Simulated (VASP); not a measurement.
# SiO2 (I4/mmm) in VASP: further runs

Runs on SiO2. Level: PBE. Tasks: relaxation of cell and atoms, single point.

Everything below comes from runs of VASP 6.6.1. Logs are shortened: lines on timing, memory, paths and dates and some standing lists are left out, and cuts for length are marked.

### 1 The cell of the first run

Symmetry: I4/mmm, No. 139, tetragonal system. Conventional cell: a = 5.516 Å, b = 5.516 Å, c = 4.482 Å, α = 90.00°, β = 90.00°, γ = 90.00°. Si (site symmetry 4/mmm) has 4 O at 1.24 Å within 1.7 Å. Within 3.0 Å of Si (site symmetry 4/mmm) lie 2 Si at 2.24 Å and 8 O at 2.56 Å. O (site symmetry m2m) has 1 Si at 1.24 Å and 2 O at 1.75 Å within 1.8 Å.

The cell was generated, and may not be a known phase.

### 2 Relaxation of cell and atoms, PBE

File INCAR:

```
SYSTEM = SiO2
PREC = Accurate ; ENCUT = 600
EDIFF = 1E-7 ; ISMEAR = 0
SIGMA = 0.1 ; LREAL = .FALSE.
LASPH = .TRUE. ; NELM = 60
ALGO = Normal ; ISIF = 3
LWAVE = .FALSE. ; LCHARG = .FALSE.
GGA = PE ; IBRION = 2
NSW = 90 ; EDIFFG = -0.04
```

File KPOINTS:

```
regular mesh
0
G
  6 6 6
  0 0 0
```

File POSCAR:

```
SiO2
1.0
   -2.7580977300      2.7580977300      2.2411598400
    2.7580977300     -2.7580977300      2.2411598400
    2.7580977300      2.7580977300     -2.2411598400
Si O
2 4
Direct
    0.0000000000      0.0000000000      0.0000000000
    0.5000000000      0.5000000000      0.0000000000
    0.0000000000      0.2239004600      0.2239004600
    0.0000000000      0.7760995400      0.7760995400
    0.2239004600      0.0000000000      0.2239004600
    0.7760995400      0.0000000000      0.7760995400
```

Potentials or basis: VASP PAW PBE potentials, release 64 (Si, O).

On the command line:

```
$ cat potpaw_PBE.64/Si/POTCAR potpaw_PBE.64/O/POTCAR > POTCAR
$ mpirun -np 1 vasp_std > vasp.out
```

OUTCAR:

```text
SYSTEM = SiO2
   PREC = Accurate
   ENCUT = 600
   EDIFF = 1E-7
   ISMEAR = 0
   LREAL = .FALSE.
   LASPH = .TRUE.
   NELM = 60
   ISIF = 3
   GGA = PE
   IBRION = 2
   NSW = 90
   EDIFFG = -0.04

 ion  position               nearest neighbor table
   1  0.000  0.000  0.000-   3 1.24   4 1.24   5 1.24   6 1.24   2 2.24   2 2.24
   2  0.500  0.500  0.000-   1 2.24   1 2.24
   3  0.000  0.224  0.224-   1 1.24   5 1.75   6 1.75
   4  0.000  0.776  0.776-   1 1.24   5 1.75   6 1.75
   5  0.224  0.000  0.224-   1 1.24   3 1.75   4 1.75
   6  0.776  0.000  0.776-   1 1.24   3 1.75   4 1.75

 -----------------------------------------------------------------------------
|                                                                             |
|           W    W    AA    RRRRR   N    N  II  N    N   GGGG   !!!           |
|           W    W   A  A   R    R  NN   N  II  NN   N  G    G  !!!           |
|           W    W  A    A  R    R  N N  N  II  N N  N  G       !!!           |
|           W WW W  AAAAAA  RRRRR   N  N N  II  N  N N  G  GGG   !            |
|           WW  WW  A    A  R   R   N   NN  II  N   NN  G    G                |
|           W    W  A    A  R    R  N    N  II  N    N   GGGG   !!!           |
|                                                                             |
|     The distance between some ions is very small. Please check the          |
|     nearest-neighbor list in the OUTCAR file.                               |
|     I HOPE YOU KNOW WHAT YOU ARE DOING!                                     |
|                                                                             |
 -----------------------------------------------------------------------------

  LATTYP: Found a body centered tetragonal cell.
 ALAT       =     5.5161954600
 C/A-ratio  =     0.8125744841

  Lattice vectors:

 A1 = (  -2.7580977300,   2.7580977300,   2.2411598400)
 A2 = (   2.7580977300,  -2.7580977300,   2.2411598400)
 A3 = (   2.7580977300,   2.7580977300,  -2.2411598400)

Analysis of symmetry for initial positions (statically):
=====================================================================
 Subroutine PRICEL returns:
 Original cell was already a primitive cell.

 Routine SETGRP: Setting up the symmetry group for a
 body centered tetragonal supercell.

 Subroutine GETGRP returns: Found 16 space group operations
 (whereof 16 operations were pure point group operations)
 out of a pool of 16 trial point group operations.

The static configuration has the point symmetry D_4h.

Analysis of symmetry for dynamics (positions and initial velocities):
=====================================================================
 Subroutine PRICEL returns:
 Original cell was already a primitive cell.

 Routine SETGRP: Setting up the symmetry group for a
 body centered tetragonal supercell.

 Subroutine GETGRP returns: Found 16 space group operations
 (whereof 16 operations were pure point group operations)
 out of a pool of 16 trial point group operations.

The dynamic configuration has the point symmetry D_4h.

 Subroutine INISYM returns: Found 16 space group operations
 (whereof 16 operations are pure point group operations),
 and found     1 'primitive' translations

----------------------------------------------------------------------------------------

                                     Primitive cell

  volume of cell :      68.1949

  direct lattice vectors                    reciprocal lattice vectors
    -2.758097730  2.758097730  2.241159840     0.000000000  0.181284367  0.223098768
     2.758097730 -2.758097730  2.241159840     0.181284367  0.000000000  0.223098768
     2.758097730  2.758097730 -2.241159840     0.181284367  0.181284367  0.000000000

  length of vectors
     4.498555724  4.498555724  4.498555724     0.287466662  0.287466662  0.256374810

  position of ions in fractional coordinates (direct lattice)
     0.000000000  0.000000000  0.000000000
     0.500000000  0.500000000  0.000000000
     0.000000000  0.223900460  0.223900460
     0.000000000  0.776099540  0.776099540
     0.223900460  0.000000000  0.223900460
     0.776099540  0.000000000  0.776099540

  ion indices of the primitive-cell ions
   primitive index   ion index
                 1           1
                 2           2
                 3           3
                 4           4
                 5           5
                 6           6

----------------------------------------------------------------------------------------

 KPOINTS: regular mesh

Automatic generation of k-mesh.
 Grid dimensions read from file:
 generate k-points for:    6    6    6

 Generating k-lattice:

  Cartesian coordinates                     Fractional coordinates (reciprocal lattice)
     0.000000000  0.030214061  0.037183128     0.166666667  0.000000000  0.000000000
     0.030214061  0.000000000  0.037183128     0.000000000  0.166666667  0.000000000
[... 76 lines left out ...]
 Gauss-broadening in eV      SIGMA  =   0.10
  energy-cutoff  :      600.00
  volume of cell :       68.19
 maximum number of plane-waves:      2290
   NGX = 17   NGY = 17   NGZ = 17

--------------------------------------- Ionic step        1  -------------------------------------------

 number of electron      32.0000002 magnetization

 Free energy of the ion-electron system (eV)
  ---------------------------------------------------
  ext. energy  EPLUGINS =         0.00000000
  ---------------------------------------------------
  free energy    TOTEN  =        -4.22288602 eV

  energy without entropy =       -4.19412794  energy(sigma->0) =       -4.20850698

------------------------ aborting loop because EDIFF is reached ----------------------------------------

  FORCE on cell =-STRESS in cart. coord.  units (eV):
  Direction    XX          YY          ZZ          XY          YZ          ZX
  --------------------------------------------------------------------------------------
  -------------------------------------------------------------------------------------
  Total      110.1236491    110.1236491     10.4886393      0.0000000     -0.0000000      0.0000000
  in kB     2587.2539094   2587.2539094    246.4209381      0.0000000     -0.0000000      0.0000000
  external PRESSURE =    1806.9762523 kB  Pullay stress =       0.0000000 kB
[... 101 lines left out ...]
  FREE ENERGIE OF THE ION-ELECTRON SYSTEM (eV)
  ---------------------------------------------------
  free  energy   TOTEN  =        -9.3994359596 eV

  energy  without entropy=       -9.3035039243  energy(sigma->0) =       -9.35146994

 E-fermi :  -0.0103     XC(G=0):  -7.3640

 val. band max:       -0.0159533337   @ k =   0.5000   0.1667   0.0000
 cond. band min:      -0.0054648280   @ k =  -0.3333   0.1667  -0.0000
 fundamental gap:      0.0104885057
 Fermi energy:        -0.0102771853

 k-point     1 :       0.0000    0.0000    0.0000
  band No.  band energies     occupation
      1     -27.8832      2.00000
      2     -27.0969      2.00000
      3     -14.0008      2.00000
      4     -14.0008      2.00000
      5      -9.1605      2.00000
      6      -9.0931      2.00000
[... 541 lines left out ...]
     19       0.8976      0.00000
     20       0.9456      0.00000

 [... further k-points ...]

 E-fermi :   4.7202     XC(G=0):  -9.9955

 val. band max:        4.7155382916   @ k =  -0.3333   0.1667  -0.0000
 cond. band min:       4.7550912001   @ k =  -0.1667  -0.3333   0.1667
 fundamental gap:      0.0395529085
 Fermi energy:         4.7201742765

 k-point     1 :       0.0000    0.0000    0.0000
  band No.  band energies     occupation
      1     -23.3075      2.00000
      2     -22.6783      2.00000
      3      -9.9784      2.00000
      4      -9.9784      2.00000
      5      -7.1278      2.00000
      6      -4.3484      2.00000
[... 541 lines left out ...]
     19       6.5064      0.00000
     20       6.5115      0.00000

 [... further k-points ...]

 E-fermi :  10.8544     XC(G=0): -11.9353

 val. band max:       10.7916197163   @ k =   0.5000   0.5000   0.0000
 cond. band min:      10.9477864965   @ k =  -0.3333   0.3333   0.0000
 fundamental gap:      0.1561667803
 Fermi energy:        10.8543891874

 k-point     1 :       0.0000    0.0000    0.0000
  band No.  band energies     occupation
      1     -20.3065      2.00000
      2     -19.1912      2.00000
      3      -9.2400      2.00000
      4      -9.2400      2.00000
      5      -7.1026      2.00000
      6      -1.2743      2.00000
[... 541 lines left out ...]
     19      14.6411      0.00000
     20      15.9554      0.00000

 [... further k-points ...]

 E-fermi :   3.1077     XC(G=0): -10.0878

 val. band max:        2.9983167473   @ k =   0.3333   0.1667   0.0000
 cond. band min:       3.2580208095   @ k =   0.5000  -0.0000   0.0000
 fundamental gap:      0.2597040622
 Fermi energy:         3.1076607269

 k-point     1 :       0.0000    0.0000    0.0000
  band No.  band energies     occupation
      1     -16.6136      2.00000
      2     -14.1960      2.00000
      3     -13.7181      2.00000
      4     -13.7181      2.00000
      5      -5.1469      2.00000
      6      -3.0000      2.00000
[... 541 lines left out ...]
     19       6.6121      0.00000
     20       6.9371      0.00000

 [... further k-points ...]

[... ionic steps 4 to 62 ...]

--------------------------------------- Ionic step       63  -------------------------------------------

 number of electron      32.0000001 magnetization

------------------------ aborting loop because EDIFF is reached ----------------------------------------
[... 75 lines left out ...]
--------------------------------------- Ionic step       65  -------------------------------------------

 number of electron      31.9999998 magnetization

 Free energy of the ion-electron system (eV)
  ---------------------------------------------------
  ext. energy  EPLUGINS =         0.00000000
  ---------------------------------------------------
  free energy    TOTEN  =       -30.96677850 eV

  energy without entropy =      -30.96103525  energy(sigma->0) =      -30.96390688

 E-fermi :   1.5510     XC(G=0):  -9.4687

 val. band max:        1.5181676803   @ k =   0.5000   0.5000   0.3333
 cond. band min:       1.5682622241   @ k =  -0.1667  -0.3333   0.1667
 fundamental gap:      0.0500945438
 Fermi energy:         1.5509758061

 k-point     1 :       0.0000    0.0000    0.0000
  band No.  band energies     occupation
      1     -17.3571      2.00000
      2     -15.3124      2.00000
      3     -15.3124      2.00000
      4     -14.3725      2.00000
      5      -5.0786      2.00000
      6      -4.3337      2.00000
[... 576 lines left out ...]
  FREE ENERGIE OF THE ION-ELECTRON SYSTEM (eV)
  ---------------------------------------------------
  free  energy   TOTEN  =       -30.9667785011 eV

  energy  without entropy=      -30.9610352532  energy(sigma->0) =      -30.96390688

 reached required accuracy - stopping structural energy minimisation
```

Run time: 19 min. Hardware: 1 thread of Intel Xeon 6975P-C (Granite Rapids), shared host; peak memory 0.25 GiB.

What came out:

```
Free energy                           : -30.9668 eV
Relaxed volume                        : 13.97 Å³/atom
Relaxed cell                          : a = 4.784 Å, b = 4.784 Å, c = 4.784 Å, α = 107.08°, β = 107.08°, γ = 114.37°
Space group after relaxing (to 0.1 Å) : I4/mmm (No. 139)
Pressure after relaxing               : -0.1 GPa
Largest force after relaxing          : 0.028 eV/Å
Band gap on the k mesh                : zero (bands 16 and 17 overlap by 0.01 eV)
```

Forces in eV/Å, atoms in the order of the input:
```
Si   0.000  0.000  0.000
Si   0.000  0.000  0.000
O   -0.028  0.000  0.000
O    0.028  0.000  0.000
O    0.000 -0.028  0.000
O    0.000  0.028  0.000
```

Final structure:
```
CELL_PARAMETERS angstrom
-2.84305 2.84305 2.59277
2.84305 -2.84305 2.59277
2.84305 2.84305 -2.59277
ATOMIC_POSITIONS crystal
Si 0.00000 0.00000 0.00000
Si 0.50000 0.50000 0.00000
O 0.00000 0.71153 0.71153
O 0.00000 0.28847 0.28847
O 0.71153 0.00000 0.71153
O 0.28847 0.00000 0.28847
```

Caveat: the volume moved by over 15 % at a fixed basis, so the end points are rough; semilocal functionals underestimate gaps, and a narrow one can read as zero.

### 3 Single point, PBE, collinear spin, ferromagnetic start

File INCAR:

```
SYSTEM = SiO2
ALGO = Normal ; EDIFF = 1E-6
ENCUT = 520 ; GGA = PE
ISIF = 2 ; ISMEAR = 0
ISPIN = 2 ; LASPH = .TRUE.
LCHARG = .TRUE. ; LELF = .TRUE.
LORBIT = 11 ; LREAL = .FALSE.
LVHAR = .TRUE. ; LWAVE = .FALSE.
MAGMOM = 0 0 1 1 1 1 ; NBANDS = 29
NELM = 150 ; PREC = Accurate
SIGMA = 0.1
```

File KPOINTS:

```
k-points
0
G
  6 6 6
  0 0 0
```

POSCAR is that of step 2.

Potentials or basis: VASP PAW PBE potentials, release 64 (Si, O).

On the command line:

```
$ cat potpaw_PBE.64/Si/POTCAR potpaw_PBE.64/O/POTCAR > POTCAR
$ mpirun -np 1 vasp_std > vasp.out
```

Wall time 79 s (1 thread of Intel Xeon 6975P-C (Granite Rapids), shared host); peak memory 0.28 GiB.

Results (log left out):

```
Free energy                                           : -4.2060 eV
Pressure                                              : 180.9 GPa
Largest force                                         : 45.426 eV/Å
Band gap on the k mesh                                : zero (filled and empty bands overlap)
Net moment                                            : 0.00 μB per cell
Valence electrons inside the program's atomic spheres : Si 3.79, 1.44; O 5.37
```

Forces on the atoms (eV/Å):
```
Si    0.000   0.000   0.000
Si    0.000   0.000   0.000
O    45.426   0.000   0.000
O   -45.426   0.000   0.000
O     0.000  45.426   0.000
O     0.000 -45.426   0.000
```

Stress tensor (GPa, compression positive):
```
258.99   0.00   0.00
  0.00 258.99   0.00
  0.00   0.00  24.83
```

Levels at points of the mesh, in eV from the Fermi level:
Spin up:
| k point | band 13 | band 14 | band 15 | band 16 | band 17 | band 18 | band 19 | band 20 |
| --- | --- | --- | --- | --- | --- | --- | --- | --- |
| (0.00, 0.00, 0.00) | -1.44 | -0.97 | -0.14 | -0.14 | 2.49 | 2.49 | 3.15 | 4.04 |
| (0.50, 0.00, 0.00) | -1.47 | -0.54 | -0.14 | -0.14 | -0.13 | 2.72 | 3.38 | 3.47 |
| (0.50, 0.50, 0.00) | -1.19 | -1.18 | -0.45 | -0.13 | 2.52 | 2.61 | 2.76 | 4.11 |
| (0.50, 0.50, 0.50) | -2.34 | -1.18 | -1.18 | -0.13 | 2.68 | 2.68 | 2.82 | 4.07 |
Spin down:
```csv
k point,band 12,band 13,band 14,band 15,band 16,band 17,band 18,band 19,band 20,band 21
"(0.00, 0.00, 0.00)",-3.70,-1.44,-0.97,-0.14,-0.14,2.49,2.49,3.14,4.04,8.85
"(0.50, 0.00, 0.00)",-2.09,-1.47,-0.54,-0.14,-0.14,-0.14,2.72,3.38,3.47,8.55
"(0.50, 0.50, 0.00)",-3.54,-1.19,-1.18,-0.45,-0.13,2.52,2.61,2.76,4.11,8.73
"(0.50, 0.50, 0.50)",-3.39,-2.34,-1.18,-1.18,-0.13,2.68,2.68,2.81,4.07,8.79
```

Caveat: atoms lie so close that the PAW spheres overlap strongly, which falsifies energies and pressures; the stress differs along the axes, from 25 to 259 GPa; semilocal functionals underestimate gaps, and a narrow one can read as zero; forces of over 1 eV/Å act on the atoms, so gaps and moduli don't describe the material at rest.

### 4 Relaxation of cell and atoms, PBE

This run uses another cell than the first one, of 14.03 Å³/atom.

File INCAR:

```
SYSTEM = SiO2
PREC = Accurate
ENCUT = 600
EDIFF = 1E-6
ISMEAR = 0
SIGMA = 0.1
LREAL = .False.
LASPH = .True.
NELM = 60
ALGO = Normal
ISIF = 3
LWAVE = .False.
LCHARG = .False.
GGA = PE
IBRION = 2
NSW = 100
EDIFFG = -0.01
```

File KPOINTS:

```
regular mesh
0
Gamma
  10 10 10
  0 0 0
```

File POSCAR:

```
SiO2
1.0
   -2.8383798263      2.8383798263      2.6118444234
    2.8383798263     -2.8383798263      2.6118444234
    2.8383798263      2.8383798263     -2.6118444234
Si O
2 4
Direct
    0.0000000000      0.0000000000      0.0000000000
    0.5000000000      0.5000000000      0.0000000000
    0.0000000000      0.2885232529      0.2885232529
    0.0000000000      0.7114767471      0.7114767471
    0.2885232529      0.0000000000      0.2885232529
    0.7114767471      0.0000000000      0.7114767471
```

On the command line:

```
$ cat potpaw_PBE.64/Si/POTCAR potpaw_PBE.64/O/POTCAR > POTCAR
$ mpirun -np 1 vasp_std > vasp.out
```

Wall time 5.6 min (1 thread of Intel Xeon 6975P-C (Granite Rapids), shared host); peak memory 0.34 GiB.

The run converged. Its results:

```
Free energy                           : -30.9994 eV
Relaxed volume                        : 13.96 Å³/atom
Relaxed cell                          : a = 4.781 Å, b = 4.781 Å, c = 4.781 Å, α = 107.34°, β = 107.34°, γ = 113.83°
Space group after relaxing (to 0.1 Å) : I4/mmm (No. 139)
Energy gained by relaxing             : 0.2 meV/atom
Ionic steps                           : 7
Pressure after relaxing               : 0.0 GPa
Largest force after relaxing          : 0.010 eV/Å
Band gap on the k mesh                : zero (bands 16 and 17 overlap by 0.23 eV)
```

Forces on the atoms (eV/Å):
```
Si   0.000  0.000  0.000
Si   0.000  0.000  0.000
O    0.010  0.000  0.000
O   -0.010  0.000  0.000
O    0.000  0.010  0.000
O    0.000 -0.010  0.000
```

Stress tensor (GPa, compression positive):
```
0.02 0.00 0.00
0.00 0.02 0.00
0.00 0.00 0.10
```

Step by step:
| step | energy change (eV) | largest force (eV/Å) | pressure (GPa) | volume (Å³) |
| --- | --- | --- | --- | --- |
| 1 | 0.0000 | 0.1016 | 0.10 | 84.17 |
| 2 | 0.0006 | 0.1198 | -0.71 | 84.28 |
| 3 | -0.0004 | 0.0140 | -0.20 | 84.21 |
| 4 | -0.0007 | 0.0118 | -0.12 | 84.04 |
| 5 | -0.0009 | 0.0097 | 0.08 | 83.70 |
| 6 | -0.0009 | 0.0097 | 0.07 | 83.73 |
| 7 | -0.0009 | 0.0099 | 0.05 | 83.76 |

Final structure:
```yaml
crystal:
  lattice:
    - [-2.83250, 2.83250, 2.60999]
    - [2.83250, -2.83250, 2.60999]
    - [2.83250, 2.83250, -2.60999]
  atoms:
    - { symbol: Si, position: [0.00000, 0.00000, 0.00000] }
    - { symbol: Si, position: [0.50000, 0.50000, 0.00000] }
    - { symbol: O, position: [0.00000, 0.28945, 0.28945] }
    - { symbol: O, position: [0.00000, 0.71055, 0.71055] }
    - { symbol: O, position: [0.28945, 0.00000, 0.28945] }
    - { symbol: O, position: [0.71055, 0.00000, 0.71055] }
```

Levels at points of the mesh, in eV from the Fermi level:
| k point | band 12 | band 13 | band 14 | band 15 | band 16 | band 17 | band 18 | band 19 | band 20 |
| --- | --- | --- | --- | --- | --- | --- | --- | --- | --- |
| (0.00, 0.00, 0.00) | -1.64 | -1.64 | -1.34 | -0.97 | -0.97 | 0.86 | 1.48 | 2.64 | 2.64 |
| (0.50, 0.00, 0.00) | -1.45 | -0.99 | -0.86 | -0.41 | -0.29 | 0.24 | 0.47 | 2.30 | 2.80 |
| (0.50, 0.50, 0.00) | -1.34 | -0.98 | -0.70 | -0.25 | -0.15 | 0.16 | 1.73 | 2.13 | 2.43 |
| (0.50, 0.50, 0.50) | -1.24 | -1.24 | -1.10 | -1.10 | 0.02 | 0.63 | 1.49 | 2.66 | 2.66 |

Caveat: semilocal functionals underestimate gaps, and a narrow one can read as zero.

### 5 The runs side by side

| task | spin | cell | k mesh | cutoff (eV) | gap on the mesh (eV) | pressure (GPa) | relaxed volume (Å³/atom) | largest force (eV/Å) |
| --- | --- | --- | --- | --- | --- | --- | --- | --- |
| relaxation of cell and atoms | off | relaxed from a = 4.499 Å, angles 104.4, 104.4, 120.2°, 6 atoms, atomic positions A | 6 × 6 × 6 | 600 | none | -0.1 | 13.97 | 0.03 |
| single point | collinear, ferromagnetic start | a = 4.499 Å, angles 104.4, 104.4, 120.2°, 6 atoms, atomic positions A | 6 × 6 × 6 | 520 | none | 180.9 | - | 45.43 |
| relaxation of cell and atoms | off | relaxed from a = 4.789 Å, angles 107.3, 107.3, 113.9°, 6 atoms, atomic positions B | 10 × 10 × 10 | 600 | none | 0.0 | 13.96 | 0.01 |

Alike in all rows: level PBE; potentials or basis VASP PAW PBE potentials, release 64 (Si, O); smearing gaussian 0.1 eV.

Caveats: semilocal functionals underestimate gaps, and a narrow one can read as zero; the volume moved by over 15 % at a fixed basis, so the end points are rough (at least some runs); atoms lie so close that the PAW spheres overlap strongly, which falsifies energies and pressures (at least some runs); the stress differs along the axes, from 25 to 259 GPa (at least some runs); forces of over 1 eV/Å act on the atoms, so gaps and moduli don't describe the material at rest (at least some runs).

Total energies depend on the potentials used, so only differences within one code and one set of settings carry meaning.

The gap in the log of VASP goes by the Fermi energy; the results here count the filled bands.